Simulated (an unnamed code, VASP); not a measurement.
One calculation of Ge2SbO3, two programs

File INCAR:

```
  PREC = Accurate
  ENCUT = 520
  EDIFF = 1E-7
  ISMEAR = 0
  SIGMA = 0.1
  LREAL = False
  LASPH = True
  NELM = 60
  ALGO = Normal
  ISIF = 2
  LWAVE = False
  LCHARG = True
  GGA = PE
  LELF = True
  LVHAR = True
  NBANDS = 34
```

File KPOINTS:

```
Automatic mesh
0
Gamma
  4 4 4
```

The input POSCAR:

```
Ge2SbO3
1.0
    5.0911822100      0.0000000000      0.0000000000
    0.0000000000      5.0911822100      0.0000000000
    0.0000000000      0.0000000000      4.1177263800
Ge Sb O
2 1 3
Direct
    0.0000000000      0.0000000000      0.5000000000
    0.5000000000      0.5000000000      0.5000000000
    0.0000000000      0.0000000000      0.0000000000
    0.5000000000      0.5000000000      0.0000000000
    0.0000000000      0.5000000000      0.5000000000
    0.5000000000      0.0000000000      0.5000000000
```

Input for the unnamed code:

```yaml
crystal:
  lattice:
    - [5.09118221, 0.0, 0.0]
    - [0.0, 5.09118221, 0.0]
    - [0.0, 0.0, 4.11772638]
  atoms:
    - { symbol: Ge, position: [0.0, 0.0, 0.5] }
    - { symbol: Ge, position: [0.5, 0.5, 0.5] }
    - { symbol: Sb, position: [0.0, 0.0, 0.0] }
    - { symbol: O, position: [0.5, 0.5, 0.0] }
    - { symbol: O, position: [0.0, 0.5, 0.5] }
    - { symbol: O, position: [0.5, 0.0, 0.5] }
basis:
  ecutwfc: 420
kpoints:
  mp_grid: { grid: [4, 4, 4] }
hamiltonian:
  xc: pbe
scf:
  occupations: { method: gaussian, width: 0.1 }
  lower_state_search: "off"
output:
  forces: true
  stress: true
  eigenvalues: true
```

Alike in both runs: task single point; functional PBE; k mesh 4 × 4 × 4; occupations gaussian, width 0.1 eV; no spin polarisation.

```csv
,VASP,unnamed code
version,VASP 6.6.1,unnamed code
potentials or method,"VASP PAW PBE potentials, release 64 (Ge_d, Sb, O)","scalar-relativistic, plane waves, PAW"
plane-wave cutoff (eV),520,420
valence electrons in the cell,51,61
```

|  | VASP | unnamed code | unnamed code less VASP |
| --- | --- | --- | --- |
| gap on the k mesh at the Fermi level (eV) | none | none | - |
| pressure (GPa) | 7.3 | 7.5 | +0.25 |
| traceless stress, the component that is largest in VASP (GPa) | 49.79 | 50.17 | +0.387 |

A gap of «none» marks a metal or a gap that the smearing closes. VASP's potentials hold 51 valence electrons a cell and the unnamed code's 61, so a difference there can come from the potentials and not from the codes.

The k mesh is coarse, so the values compare programs but aren't converged. Spin-orbit coupling is off throughout.

Time and hardware:

|  | unnamed code | VASP |
| --- | --- | --- |
| wall time | 4 s | not given |
| run on | 1 thread | 1 core |
| processor | Intel Xeon 6975P-C (Granite Rapids) | AMD EPYC 9R45 (Zen 5) |
| launch command | `dft run input.yaml --threads 1 --pin off --max-ram 2560MiB --backend cpu --events-out ev --progress --plain --runs-dir out` | `mpirun -np 1 vasp_std > vasp.out` |

Each time is that of a single run on a shared host, so it is rough. A run may also have computed things that aren't shown. The unnamed code was a development build.
